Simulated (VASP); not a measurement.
# CsCd2 (R-3m) in VASP: single point with PBE

Aim: the single point of CsCd2 with PBE.

Program: VASP 6.6.1. These are calculated values, not measurements. Logs are shortened: lines on timing, memory, paths and dates and some standing lists are left out, and cuts for length are marked.

**1. The cell of the first run**

Symmetry: R-3m, No. 166, trigonal system. The conventional cell has a = 6.579 Å, b = 6.579 Å, c = 10.819 Å, α = 90.00°, β = 90.00°, γ = 120.00°. Cs (site symmetry -3m) has 14 Cd at 3.81 to 5.02 Å and 6 Cs at 5.24 Å within 5.3 Å. Within 4.0 Å of Cd (site symmetry 3m) lie 4 Cd at 2.95 to 3.85 Å and 4 Cs at 3.81 to 3.93 Å.

The cell was generated, and may not be a known phase.

**2. Single point, PBE**

Contents of INCAR:

```
PREC = Accurate
ENCUT = 500
EDIFF = 1E-6
ISMEAR = 0
SIGMA = 0.2
LREAL = F
LASPH = T
NELM = 120
ALGO = Normal
ISIF = 2
LWAVE = F
LCHARG = F
GGA = PE
NBANDS = 24
GGA_COMPAT = F
```

Contents of KPOINTS:

```
regular mesh
0
Gamma
  4 4 4
```

Contents of POSCAR:

```
CsCd2
1.0
    3.2894215564      1.8991484230      3.6064367566
   -3.2894215564      1.8991484230      3.6064367566
    0.0000000000     -3.7982968403      3.6064367595
Cs Cd
1 2
Direct
    0.5000000000      0.5000000000      0.5000000000
    0.8635966276      0.8635966276      0.8635966276
    0.1364033724      0.1364033724      0.1364033724
```

Potentials or basis: VASP PAW PBE potentials, release 64 (Cs_sv, Cd).

Launch:

```bash
> cat potpaw_PBE.64/Cs_sv/POTCAR potpaw_PBE.64/Cd/POTCAR > POTCAR
> mpirun -np 1 vasp_std > vasp.out
```

OUTCAR:

```text
PREC = Accurate
   ENCUT = 500
   EDIFF = 1E-6
   ISMEAR = 0
   LREAL = F
   LASPH = T
   NELM = 120
   ISIF = 2
   GGA = PE

 ion  position               nearest neighbor table
   1  0.500  0.500  0.500-
   2  0.864  0.864  0.864-   3 2.95
   3  0.136  0.136  0.136-   2 2.95

  LATTYP: Found a trigonal (rhomboedric) cell.
 ALAT       =     5.2376946253
 COS(alpha) =     0.2111603788

  Lattice vectors:

 A1 = (   3.2894215564,   1.8991484230,   3.6064367566)
 A2 = (  -3.2894215564,   1.8991484230,   3.6064367566)
 A3 = (   0.0000000000,  -3.7982968403,   3.6064367595)

Analysis of symmetry for initial positions (statically):
=====================================================================
 Subroutine PRICEL returns:
 Original cell was already a primitive cell.

 Routine SETGRP: Setting up the symmetry group for a
 trigonal (rhombohedral) supercell.

 Subroutine GETGRP returns: Found 12 space group operations
 (whereof 12 operations were pure point group operations)
 out of a pool of 12 trial point group operations.

The static configuration has the point symmetry D_3d.

Analysis of symmetry for dynamics (positions and initial velocities):
=====================================================================
 Subroutine PRICEL returns:
 Original cell was already a primitive cell.

 Routine SETGRP: Setting up the symmetry group for a
 trigonal (rhombohedral) supercell.

 Subroutine GETGRP returns: Found 12 space group operations
 (whereof 12 operations were pure point group operations)
 out of a pool of 12 trial point group operations.

The dynamic configuration has the point symmetry D_3d.

 Subroutine INISYM returns: Found 12 space group operations
 (whereof 12 operations are pure point group operations),
 and found     1 'primitive' translations

----------------------------------------------------------------------------------------

                                     Primitive cell

  volume of cell :     135.1786

  direct lattice vectors                    reciprocal lattice vectors
     3.289421556  1.899148423  3.606436757     0.152002409  0.087758632  0.092427334
    -3.289421556  1.899148423  3.606436757    -0.152002409  0.087758632  0.092427334
     0.000000000 -3.798296840  3.606436760     0.000000000 -0.175517263  0.092427334

  length of vectors
     5.237694625  5.237694625  5.237694625     0.198366130  0.198366130  0.198366130

  position of ions in fractional coordinates (direct lattice)
     0.500000000  0.500000000  0.500000000
     0.863596628  0.863596628  0.863596628
     0.136403372  0.136403372  0.136403372

  ion indices of the primitive-cell ions
   primitive index   ion index
                 1           1
                 2           2
                 3           3

----------------------------------------------------------------------------------------

 KPOINTS: regular mesh

Automatic generation of k-mesh.
 Grid dimensions read from file:
 generate k-points for:    4    4    4

 Generating k-lattice:

  Cartesian coordinates                     Fractional coordinates (reciprocal lattice)
     0.038000602  0.021939658  0.023106833     0.250000000  0.000000000  0.000000000
    -0.038000602  0.021939658  0.023106833     0.000000000  0.250000000  0.000000000
     0.000000000 -0.043879316  0.023106833    -0.000000000 -0.000000000  0.250000000

  Length of vectors
     0.049591533  0.049591533  0.049591533

  Shift w.r.t. Gamma in fractional coordinates (k-lattice)
     0.000000000  0.000000000  0.000000000

 Subroutine IBZKPT returns following result:
 ===========================================

 Found     13 irreducible k-points:

 Following reciprocal coordinates:
            Coordinates               Weight
  0.000000  0.000000  0.000000      1.000000
  0.250000 -0.000000 -0.000000      6.000000
  0.500000 -0.000000 -0.000000      3.000000
  0.250000  0.250000 -0.000000      6.000000
  0.500000  0.250000  0.000000     12.000000
 -0.250000  0.250000  0.000000      6.000000
  0.500000  0.500000 -0.000000      3.000000
  0.250000  0.250000  0.250000      2.000000
  0.500000  0.250000  0.250000      6.000000
 -0.250000  0.250000  0.250000      6.000000
  0.500000  0.500000  0.250000      6.000000
 -0.250000  0.500000  0.250000      6.000000
  0.500000  0.500000  0.500000      1.000000
   k-points           NKPTS =     13   k-points in BZ     NKDIM =     13   number of bands    NBANDS=     24
   number of dos      NEDOS =    301   number of ions     NIONS =      3
   total plane-waves  NPLWV =  64000
   dimension x,y,z NGX =    40 NGY =   40 NGZ =   40
   dimension x,y,z NGXF=    80 NGYF=   80 NGZF=   80
   ions per type =               1   2
   NGX,Y,Z   is equivalent  to a cutoff of  12.70, 12.70, 12.70 a.u.
   NGXF,Y,Z  is equivalent  to a cutoff of  25.39, 25.39, 25.39 a.u.
 SYSTEM =  unknown system
   PREC   = accura    normal or accurate (medium, high low for compatibility)
   ISTART =      0    job   : 0-new  1-cont  2-samecut
   ICHARG =      2    charge: 1-file 2-atom 10-const
   ISPIN  =      1    spin polarized calculation?
   LNONCOLLINEAR =      F non collinear calculations
   LSORBIT =      F    spin-orbit coupling
   LASPH  =      T    aspherical Exc in radial PAW
   ENCUT  =  500.0 eV  36.75 Ry    6.06 a.u.   9.55  9.55  9.55*2*pi/ulx,y,z
   NELM   =    120;   NELMIN=  2; NELMDL= -5     # of ELM steps
   EDIFF  = 0.1E-05   stopping-criterion for ELM
   LREAL  =      F    real-space projection
   EDIFFG = 0.1E-04   stopping-criterion for IOM
   NSW    =      0    number of steps for IOM
   IBRION =     -1    ionic relax: 0-MD 1-quasi-New 2-CG
   NFREE  =      0    steps in history (QN), initial steepest desc. (CG)
   ISIF   =      2    stress and relaxation
   ISYM   =      2    0-nonsym 1-usesym 2-fastsym
   POTIM  = 0.5000    time-step for ionic-motion
   TEBEG  =    0.0;   TEEND  =   0.0 temperature during run
   PSTRESS=    0.0 pullay stress
   NELECT =      33.0000    total number of electrons
   NUPDOWN=      -1.0000    fix difference up-down
   EMIN   =  10.00;   EMAX   =-10.00  energy-range for DOS
   EFERMI =   0.00;   METHOD = LEGACY
   ISMEAR =     0;   SIGMA  =   0.20  broadening in eV -4-tet -1-fermi 0-gaus
   EFERMI_NEDOS =   21; number of points for ismear=-14 and -15
   IALGO  =     38    algorithm
   IMIX   =      4    mixing-type and parameters
     AMIX     =   0.40;   BMIX     =  1.00
     AMIX_MAG =   1.60;   BMIX_MAG =  1.00
  volume/ion in A,a.u.               =      45.06       304.08
  Fermi-wavevector in a.u.,A,eV,Ry     =   1.023160  1.933492 14.243341  1.046856
  Thomas-Fermi vector in A             =   2.156878
   LORBIT       =      0    0 simple, 1 ext, 2 COOP (PROOUT), +10 PAW based schemes
   GGA     = PE    functional components
   LHFCALC =     F    Hartree Fock is set to
   AEXX    =    0.0000 exact exchange contribution
   IVDW    =     0    specifies the selected vdW correction
   LEPSILON=     F    determine dielectric tensor
   LRPA    =     F    only Hartree local field effects (RPA)
 non-spin polarized calculation
 Gauss-broadening in eV      SIGMA  =   0.20
  energy-cutoff  :      500.00
  volume of cell :      135.18
 maximum number of plane-waves:      3448
 NGX is ok and might be reduce to    40

 number of electron      32.9999996 magnetization

 Free energy of the ion-electron system (eV)
  ---------------------------------------------------
  ext. energy  EPLUGINS =         0.00000000
  ---------------------------------------------------
  free energy    TOTEN  =        -2.07824797 eV

  energy without entropy =       -2.00875533  energy(sigma->0) =       -2.04350165

 E-fermi :   1.0570     XC(G=0):  -7.8007

 val. band max:        1.0247551465   @ k =   0.5000   0.2500   0.0000
 cond. band min:       1.0932820040   @ k =  -0.2500   0.2500   0.2500
 fundamental gap:      0.0685268575
 Fermi energy:         1.0570152884

 k-point     1 :       0.0000    0.0000    0.0000
  band No.  band energies     occupation
      1     -21.7010      2.00000
      2      -8.6225      2.00000
      3      -8.6225      2.00000
      4      -8.5074      2.00000
      5      -8.0547      2.00000
      6      -7.8379      2.00000
[... 16 lines left out ...]
     23       4.6344      0.00000
     24       6.0453      0.00000

 k-point     2 :       0.2500   -0.0000   -0.0000
  band No.  band energies     occupation
      1     -21.6986      2.00000
      2      -8.6746      2.00000
      3      -8.6060      2.00000
      4      -8.5438      2.00000
      5      -8.0124      2.00000
      6      -7.8437      2.00000
[... 16 lines left out ...]
     23       4.6098      0.00000
     24       5.7734      0.00000

 k-point     3 :       0.5000   -0.0000   -0.0000
  band No.  band energies     occupation
      1     -21.6962      2.00000
      2      -8.7345      2.00000
      3      -8.5891      2.00000
      4      -8.5637      2.00000
      5      -7.9717      2.00000
      6      -7.8491      2.00000
[... 16 lines left out ...]
     23       5.7926      0.00000
     24       6.5561      0.00000

 k-point     4 :       0.2500    0.2500   -0.0000
  band No.  band energies     occupation
      1     -21.6965      2.00000
      2      -8.6555      2.00000
      3      -8.6511      2.00000
      4      -8.5784      2.00000
      5      -7.9920      2.00000
      6      -7.8321      2.00000
[... 16 lines left out ...]
     23       4.9546      0.00000
     24       5.2400      0.00000

 k-point     5 :       0.5000    0.2500    0.0000
  band No.  band energies     occupation
      1     -21.6941      2.00000
      2      -8.7099      2.00000
      3      -8.6332      2.00000
      4      -8.5721      2.00000
      5      -8.0030      2.00000
      6      -7.8266      2.00000
[... 154 lines left out ...]
 k-point    11 :       0.5000    0.5000    0.2500
  band No.  band energies     occupation
      1     -21.6902      2.00000
      2      -8.7021      2.00000
      3      -8.6938      2.00000
      4      -8.6400      2.00000
      5      -7.9954      2.00000
      6      -7.7989      2.00000
[... 16 lines left out ...]
     23       6.1273      0.00000
     24       6.5805      0.00000

 k-point    12 :      -0.2500    0.5000    0.2500
  band No.  band energies     occupation
      1     -21.6921      2.00000
      2      -8.6910      2.00000
      3      -8.6448      2.00000
      4      -8.6360      2.00000
      5      -7.9806      2.00000
      6      -7.8049      2.00000
[... 16 lines left out ...]
     23       6.0940      0.00000
     24       6.5033      0.00000

 k-point    13 :       0.5000    0.5000    0.5000
  band No.  band energies     occupation
      1     -21.6884      2.00000
      2      -8.7078      2.00000
      3      -8.7078      2.00000
      4      -8.6971      2.00000
      5      -7.9645      2.00000
      6      -7.7879      2.00000
[... 16 lines left out ...]
     23       6.5235      0.00000
     24       6.5235      0.00000

------------------------ aborting loop because EDIFF is reached ----------------------------------------

  FORCE on cell =-STRESS in cart. coord.  units (eV):
  Direction    XX          YY          ZZ          XY          YZ          ZX
  --------------------------------------------------------------------------------------
  -------------------------------------------------------------------------------------
  Total        0.2494375      0.2494375      0.3834637      0.0000000      0.0000000      0.0000000
  in kB        2.9564075      2.9564075      4.5449264      0.0000000      0.0000000      0.0000000
  external PRESSURE =       3.4859138 kB  Pullay stress =       0.0000000 kB

 VOLUME and BASIS-vectors are now :
 -----------------------------------------------------------------------------
  energy-cutoff  :      500.00
  volume of cell :      135.18
      direct lattice vectors                 reciprocal lattice vectors
     3.289421556  1.899148423  3.606436757     0.152002409  0.087758632  0.092427334
    -3.289421556  1.899148423  3.606436757    -0.152002409  0.087758632  0.092427334
     0.000000000 -3.798296840  3.606436760     0.000000000 -0.175517263  0.092427334

 POSITION                                       TOTAL-FORCE (eV/Angst)
 -----------------------------------------------------------------------------------
      0.00000      0.00000      5.40966         0.000000     -0.000000     -0.000000
      0.00000      0.00000      9.34352         0.000000     -0.000000     -0.010242
      0.00000      0.00000      1.47579         0.000000      0.000000      0.010242
 -----------------------------------------------------------------------------------
    total drift:                                0.000000     -0.000000      0.000000

  FREE ENERGIE OF THE ION-ELECTRON SYSTEM (eV)
  ---------------------------------------------------
  free  energy   TOTEN  =        -2.0782479702 eV

  energy  without entropy=       -2.0087553282  energy(sigma->0) =       -2.04350165
```

Run time: 29 s. Hardware: 1 thread of Intel Xeon 8481C, shared host; peak memory 0.25 GiB.

What came out:

- Free energy: -2.0782 eV
- Pressure: 0.3 GPa
- Largest force: 0.010 eV/Å
- Band gap on the k mesh: zero (an odd number of electrons rules out a gap without spin polarisation)

Forces on the atoms (eV/Å):
```
Cs   0.000  0.000  0.000
Cd   0.000  0.000 -0.010
Cd   0.000  0.000  0.010
```

Stress tensor (GPa, compression positive):
```
0.30 0.00 0.00
0.00 0.30 0.00
0.00 0.00 0.45
```

Caveat: spin-orbit coupling is left out, which moves the levels of the heavy elements.

The gap in the log of VASP goes by the Fermi energy; the results here count the filled bands.